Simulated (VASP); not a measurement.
GeMo:

```
Ge Mo
1.0
     4.58580    0.00000    0.00000
     0.00000    3.03472    0.00000
     0.00000    0.00000    4.68214
Ge Mo
2 2
Direct
  0.75000 0.00000 0.68700
  0.25000 0.00000 0.31300
  0.75000 0.50000 0.18800
  0.25000 0.50000 0.81200
```

- Program: VASP 6.6.1
- Task: relaxation of cell and atoms
- Functional: PBE
- Potentials or basis: VASP PAW PBE potentials, release 64 (Ge_d, Mo_sv)
- Cutoff: 600 eV
- k mesh: 4 × 6 × 4
- Occupations: gaussian, width 0.1 eV
- Spin: no spin polarisation

At the start: pressure -8.3 GPa; volume 16.29 Å³/atom.

Q: Where does the relaxation end?

A: Over 27 steps the energy falls by 104.8 meV/atom and the volume is 15.25 Å³/atom (-6.4 %); space group Pmma (No. 51, to 0.1 Å) before, Pm-3m (No. 221, to 0.1 Å).

The path:
| step | energy change (eV) | largest force (eV/Å) | pressure (GPa) | volume (Å³) |
| --- | --- | --- | --- | --- |
| 1 | 0.0000 | 0.5815 | -8.26 | 65.16 |
| 2 | 0.0007 | 0.7057 | 15.73 | 57.52 |
| 3 | -0.1454 | 0.4768 | 2.14 | 61.12 |
| 4 | -0.2452 | 0.3671 | 2.63 | 61.04 |
| 5 | -0.2830 | 0.4546 | 3.80 | 60.82 |
| 6 | -0.2642 | 0.1714 | -6.91 | 64.50 |
| 7 | -0.3081 | 0.2732 | -1.15 | 62.37 |
| 8 | -0.3284 | 0.2207 | -0.73 | 62.11 |
| 9 | -0.3396 | 0.1987 | 1.10 | 61.39 |
| 10 | -0.3451 | 0.1925 | 0.21 | 61.69 |
| 11 | -0.3453 | 0.1929 | 0.35 | 61.64 |
| 12 | -0.3548 | 0.0830 | -0.62 | 61.88 |
| 13 | -0.3586 | 0.1282 | -1.39 | 62.07 |
| 14 | -0.3598 | 0.3386 | -2.84 | 62.47 |
| 15 | -0.3621 | 0.3532 | -2.73 | 62.41 |
| 16 | -0.3687 | 0.3767 | -2.45 | 62.24 |
| 17 | -0.3807 | 0.3914 | -1.81 | 61.89 |
| 18 | -0.3958 | 0.3519 | -0.09 | 61.19 |
| 19 | -0.3957 | 0.3056 | 0.51 | 61.01 |
| 20 | -0.3961 | 0.3344 | 0.12 | 61.12 |
| 21 | -0.4015 | 0.2702 | 0.16 | 61.10 |
| 22 | -0.4120 | 0.1025 | 0.23 | 61.04 |
| 23 | -0.4047 | 0.3395 | 0.74 | 60.91 |
| 24 | -0.4141 | 0.0475 | 0.31 | 61.00 |
| 25 | -0.4169 | 0.0444 | -0.07 | 61.12 |
| 26 | -0.4186 | 0.0399 | -0.65 | 61.30 |
| 27 | -0.4193 | 0.0314 | 0.22 | 61.02 |

Final structure:
```
Ge Mo
1.0
     4.38968    0.00000    0.00000
     0.00000    3.16904    0.00000
     0.00000    0.00000    4.38639
Ge Mo
2 2
Direct
  0.75000 0.00000 0.75366
  0.25000 0.00000 0.24634
  0.75000 0.50000 0.25294
  0.25000 0.50000 0.74706
```

The PBE cell relaxation behind this (4 atoms in its input) needed 10 min (wall time) on one MPI rank of Intel Xeon 6975P-C (Granite Rapids). Command: `mpirun -np 1 vasp_std > vasp.out`. The host was shared, so the time is rough.
